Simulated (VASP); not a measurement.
Cd3HgTe4, 8 atoms in the cell. It takes space group P-43m (No. 215, cubic). The conventional cell has a = 6.629 Å, b = 6.629 Å, c = 6.629 Å, α = 90.00°, β = 90.00°, γ = 90.00°. Cd (site symmetry -42m) has 4 Te at 2.87 Å within 3.8 Å. Hg (site symmetry -43m) has 4 Te at 2.88 Å within 3.8 Å. Te (site symmetry 3m) has 3 Cd at 2.87 Å and 1 Hg at 2.88 Å within 3.8 Å. 

| Property | Result |
| --- | --- |
| Program | VASP 6.6.1 |
| Task | single point |
| Functional | PBE |
| Potentials or basis | VASP PAW PBE potentials, release 64 (Cd, Hg, Te) |
| Cutoff | 520 eV |
| k mesh | 4 × 4 × 4 |
| Occupations | gaussian, width 0.1 eV |
| Spin | no spin polarisation |
| Dipole correction | no |
| Further INCAR settings | ALGO = Normal; EDIFF = 1e-06; NBANDS = 46 |

Potentials or basis: VASP PAW PBE potentials, release 64 (Cd, Hg, Te).

Launch:

```bash
$ cat potpaw_PBE.64/Cd/POTCAR potpaw_PBE.64/Hg/POTCAR potpaw_PBE.64/Te/POTCAR > POTCAR
$ mpirun -np 1 vasp_std > vasp.out
```

Hardware: 1 thread of Intel(R) Xeon(R) Platinum 8259CL CPU @ 2.50GHz (Skylake/Cascade Lake), on a shared host.

Task: Estimate the wall time of this run.

Result: It took 3.4 min on 1 thread of Intel(R) Xeon(R) Platinum 8259CL CPU @ 2.50GHz (Skylake/Cascade Lake) (shared host), peak memory 0.41 GiB. Counts: scf iterations 16, k points 10.
